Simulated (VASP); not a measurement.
## Sb: electric field gradients with PBEsol

Crystal: Sb.

```
Sb
1.0
    -1.50500    1.50500    2.45520
     1.50500   -1.50500    2.45520
     1.50500    1.50500   -2.45520
Sb
1
Cartesian
  0.0000 0.0000 0.0000
```

This cell differs from its parent crystal: zz strain of -1 %.

| Property | Result |
| --- | --- |
| Program | VASP 6.6.1 |
| Task | electric field gradients |
| Functional | PBEsol |
| Potentials or basis | VASP PAW PBE potentials, release 64 (Sb) |
| Cutoff | 400 eV |
| k mesh | 19 × 19 × 19 |
| Occupations | fermi-dirac, width 0.05 eV |
| Spin | no spin polarisation |
| Dipole correction | no |
| Further INCAR settings | ALGO = Normal; EDIFF = 1e-08; NBANDS = 8 |

The pressure is 16.6 GPa, the band gap on the k mesh is zero (an odd number of electrons rules out a gap without spin polarisation) and the largest electric field gradient by atom is Sb +34.7 V/Å².

Stress tensor (GPa, compression positive):
```
17.11  0.00  0.00
 0.00 17.11  0.00
 0.00  0.00 15.50
```

Levels at points of the mesh, in eV from the Fermi level:
| k point | band 1 | band 2 | band 3 | band 4 | band 5 |
| --- | --- | --- | --- | --- | --- |
| (0.00, 0.00, 0.00) | -14.67 | 6.61 | 6.80 | 6.80 | 10.19 |

Electric field gradients, principal values (V/Å²):
```
atom    least   middle  greatest (by size)
1 Sb  -17.352  -17.353              34.705
```

Run time: 85 s on 1 thread of Intel Xeon 8259CL (shared host), peak memory 0.19 GiB.

Caveat: the cell differs from its parent crystal (zz strain of -1 %); the cell stands under pressure; without QUAD_EFG the Cq values of the log hold for a quadrupole moment of 1 mb, not for the nuclei; the PAW data sets were made with another functional, which shifts forces and pressure a little; spin-orbit coupling is left out, which moves the levels of the heavy elements; an odd number of electrons without spin polarisation forces a metal; a magnetic or distorted state may lie lower.
